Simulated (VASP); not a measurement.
# Ti (P6_3/mmc) in VASP: further runs, part 2 of 2

VASP 6.6.1. The steps go on from the part before.

**5. Single point, LDA**

This run uses another cell than the first one, of 16.11 Å³/atom.

Input file INCAR:

```
SYSTEM = Ti
PREC = Accurate
ENCUT = 500
EDIFF = 1E-6
ISMEAR = -1
SIGMA = 0.1
LREAL = .False.
LASPH = .True.
NELM = 120
ALGO = Normal
ISIF = 2
LWAVE = .False.
LCHARG = .False.
GGA = CA
NBANDS = 19
GGA_COMPAT = .False.
```

Input file KPOINTS:

```
Automatic mesh
0
Gamma
  9 9 5
  0 0 0
```

Input file POSCAR:

```
Ti
1.0
    2.8627765505      0.0000000000      0.0000000000
   -1.4313882752      2.4792372181      0.0000000000
    0.0000000000      0.0000000000      4.5398132173
Ti
2
Direct
    0.3333333333      0.6666666667      0.2500000000
    0.6666666667      0.3333333333      0.7500000000
```

Potentials or basis: VASP PAW LDA potentials, release 64 (Ti_sv).

Command:

```sh
$ cat potpaw_LDA.64/Ti_sv/POTCAR > POTCAR
$ mpirun -np 1 vasp_std > vasp.out
```

OUTCAR:

```text
SYSTEM = Ti
   PREC = Accurate
   ENCUT = 500
   EDIFF = 1E-6
   ISMEAR = -1
   LREAL = .False.
   LASPH = .True.
   NELM = 120
   ISIF = 2
   GGA = CA

 ion  position               nearest neighbor table
   1  0.333  0.667  0.250-   2 2.81   2 2.81   2 2.81   2 2.81   2 2.81   2 2.81
   2  0.667  0.333  0.750-   1 2.81   1 2.81   1 2.81   1 2.81   1 2.81   1 2.81

  LATTYP: Found a hexagonal cell.
 ALAT       =     2.8627765505
 C/A-ratio  =     1.5858077420

  Lattice vectors:

 A1 = (   2.8627765505,   0.0000000000,   0.0000000000)
 A2 = (  -1.4313882752,   2.4792372181,   0.0000000000)
 A3 = (   0.0000000000,   0.0000000000,   4.5398132173)

Analysis of symmetry for initial positions (statically):
=====================================================================
 Subroutine PRICEL returns:
 Original cell was already a primitive cell.

 Routine SETGRP: Setting up the symmetry group for a
 hexagonal supercell.

 Subroutine GETGRP returns: Found 24 space group operations
 (whereof 12 operations were pure point group operations)
 out of a pool of 24 trial point group operations.

The static configuration has the point symmetry D_3d.
 The point group associated with its full space group is D_6h.

Analysis of symmetry for dynamics (positions and initial velocities):
=====================================================================
 Subroutine PRICEL returns:
 Original cell was already a primitive cell.

 Routine SETGRP: Setting up the symmetry group for a
 hexagonal supercell.

 Subroutine GETGRP returns: Found 24 space group operations
 (whereof 12 operations were pure point group operations)
 out of a pool of 24 trial point group operations.

The dynamic configuration has the point symmetry D_3d.
 The point group associated with its full space group is D_6h.

[... 105 lines left out ...]
   ISYM   =      2    0-nonsym 1-usesym 2-fastsym
   POTIM  = 0.5000    time-step for ionic-motion
   TEBEG  =    0.0;   TEEND  =   0.0 temperature during run
   PSTRESS=    0.0 pullay stress
   NELECT =      24.0000    total number of electrons
   NUPDOWN=      -1.0000    fix difference up-down
   EMIN   =  10.00;   EMAX   =-10.00  energy-range for DOS
   EFERMI =   0.00;   METHOD = LEGACY
   ISMEAR =    -1;   SIGMA  =   0.10  broadening in eV -4-tet -1-fermi 0-gaus
   EFERMI_NEDOS =   21; number of points for ismear=-14 and -15
   IALGO  =     38    algorithm
   IMIX   =      4    mixing-type and parameters
     AMIX     =   0.40;   BMIX     =  1.00
     AMIX_MAG =   1.60;   BMIX_MAG =  1.00
  volume/ion in A,a.u.               =      16.11       108.72
  Fermi-wavevector in a.u.,A,eV,Ry     =   1.483989  2.804333 29.963076  2.202224
  Thomas-Fermi vector in A             =   2.597582
   LORBIT       =      0    0 simple, 1 ext, 2 COOP (PROOUT), +10 PAW based schemes
   GGA     = CA    functional components
   LHFCALC =     F    Hartree Fock is set to
   AEXX    =    0.0000 exact exchange contribution
   IVDW    =     0    specifies the selected vdW correction
   LEPSILON=     F    determine dielectric tensor
   LRPA    =     F    only Hartree local field effects (RPA)
 non-spin polarized calculation
  energy-cutoff  :      500.00
  volume of cell :       32.22
 maximum number of plane-waves:       829
 NGX is ok and might be reduce to    24

 number of electron      24.0000004 magnetization

 Free energy of the ion-electron system (eV)
  ---------------------------------------------------
  ext. energy  EPLUGINS =         0.00000000
  ---------------------------------------------------
  free energy    TOTEN  =       -17.13597808 eV

  energy without entropy =      -17.06629971  energy(sigma->0) =      -17.10113890

 E-fermi :   8.8816     XC(G=0): -12.1483

 val. band max:        8.8057074109   @ k =   0.1111   0.0000   0.2000
 cond. band min:       8.9314496070   @ k =   0.0000   0.0000   0.4000
 fundamental gap:      0.1257421962
 Fermi energy:         8.8815941728

 k-point     1 :       0.0000    0.0000    0.0000
  band No.  band energies     occupation
      1     -47.1316      2.00000
      2     -46.9370      2.00000
      3     -24.2018      2.00000
      4     -23.3755      2.00000
      5     -23.3755      2.00000
      6     -23.2736      2.00000
[... 505 lines left out ...]
      6     -23.6129      2.00000
[... 11 lines left out ...]
     18      12.3119      0.00000
     19      16.0341      0.00000

 [... further k-points ...]
[... 5 lines left out ...]
  --------------------------------------------------------------------------------------
  -------------------------------------------------------------------------------------
  Total       -0.0298406     -0.0298406     -0.0297340     -0.0000000      0.0000000      0.0000000
  in kB       -1.4837960     -1.4837960     -1.4784948     -0.0000000      0.0000000      0.0000000
  external PRESSURE =      -1.4820289 kB  Pullay stress =       0.0000000 kB

 VOLUME and BASIS-vectors are now :
 -----------------------------------------------------------------------------
  energy-cutoff  :      500.00
  volume of cell :       32.22
      direct lattice vectors                 reciprocal lattice vectors
     2.862776551  0.000000000  0.000000000     0.349311231  0.201674933  0.000000000
    -1.431388275  2.479237218  0.000000000     0.000000000  0.403349866  0.000000000
     0.000000000  0.000000000  4.539813217     0.000000000  0.000000000  0.220273380

 POSITION                                       TOTAL-FORCE (eV/Angst)
 -----------------------------------------------------------------------------------
     -0.00000      1.65282      1.13495        -0.000000     -0.000000      0.000000
      1.43139      0.82641      3.40486         0.000000      0.000000      0.000000
 -----------------------------------------------------------------------------------
    total drift:                               -0.000000      0.000000     -0.000000

  FREE ENERGIE OF THE ION-ELECTRON SYSTEM (eV)
  ---------------------------------------------------
  free  energy   TOTEN  =       -17.1359780790 eV

  energy  without entropy=      -17.0662997125  energy(sigma->0) =      -17.10113890
```

OSZICAR:

```text
N       E                     dE             d eps       ncg     rms          rms(c)
DAV:   1     0.259271989748E+03    0.25927E+03   -0.12798E+04  1368   0.156E+03
DAV:   2     0.106692002768E+02   -0.24860E+03   -0.24451E+03  1413   0.439E+02
DAV:   3    -0.179605312537E+02   -0.28630E+02   -0.28265E+02  2522   0.122E+02
DAV:   4    -0.189990107155E+02   -0.10385E+01   -0.10376E+01  1582   0.246E+01
DAV:   5    -0.190446316052E+02   -0.45621E-01   -0.45617E-01  1964   0.372E+00    0.125E+01
DAV:   6    -0.171385792307E+02    0.19061E+01   -0.66923E+00  1618   0.260E+01    0.329E+00
DAV:   7    -0.171169873718E+02    0.21592E-01   -0.67752E-01  1994   0.578E+00    0.205E+00
DAV:   8    -0.171439214500E+02   -0.26934E-01   -0.22291E-01  1489   0.562E+00    0.791E-01
DAV:   9    -0.171353818313E+02    0.85396E-02   -0.44617E-02  1484   0.238E+00    0.885E-02
DAV:  10    -0.171359808669E+02   -0.59904E-03   -0.36999E-03  1944   0.341E-01    0.859E-02
DAV:  11    -0.171359928158E+02   -0.11949E-04   -0.12258E-04  1741   0.892E-02    0.453E-02
DAV:  12    -0.171359784189E+02    0.14397E-04   -0.55214E-05  1559   0.708E-02    0.227E-03
DAV:  13    -0.171359780790E+02    0.33995E-06   -0.16266E-06  1034   0.133E-02
   1 F= -.17135978E+02 E0= -.17101139E+02  d E =-.696784E-01
```

stdout:

```text
POSCAR found type information on POSCAR Ti
 POSCAR found :  1 types and       2 ions
 scaLAPACK will be used
 LDA part: xc-table for (Slater(with rela. corr.)+CA(PZ))
 , standard interpolation
 POSCAR, INCAR and KPOINTS ok, starting setup
 FFT: planning ... GRIDC
 FFT: planning ... GRID_SOFT
 FFT: planning ... GRID
 WAVECAR not read
 entering main loop
```

It took 26 s on 1 thread of AMD EPYC 7R43 (Zen 3), shared host; peak memory 0.11 GiB.

What came out:

```yaml
Free_energy: -17.1360 eV
Pressure: -0.1 GPa
Band_gap_on_the_k_mesh: zero (bands 12 and 13 overlap by 1.08 eV)
```

**6. Overview**

```tsv
cell	gap on the mesh (eV)	pressure (GPa)
a = 2.688, b = 2.688, c = 4.315 Å, angles 90.0, 90.0, 120.0°, 2 atoms	none	29.3
a = 2.737, b = 2.737, c = 4.371 Å, angles 90.0, 90.0, 120.0°, 2 atoms	none	19.6
a = 2.794, b = 2.794, c = 4.443 Å, angles 90.0, 90.0, 120.0°, 2 atoms	none	9.7
a = 2.863, b = 2.863, c = 4.540 Å, angles 90.0, 90.0, 120.0°, 2 atoms	none	-0.1
```

Alike in all rows: task single point; level LDA; potentials or basis VASP PAW LDA potentials, release 64 (Ti_sv); no spin polarisation; k mesh 9 × 9 × 5; cutoff (eV) 500; smearing fermi-dirac 0.1 eV.

Caveats: the cell stands under pressure (at least some runs).

Total energies depend on the potentials used, so only differences within one code and one set of settings carry meaning.

The gap in the log of VASP goes by the Fermi energy; the results here count the filled bands.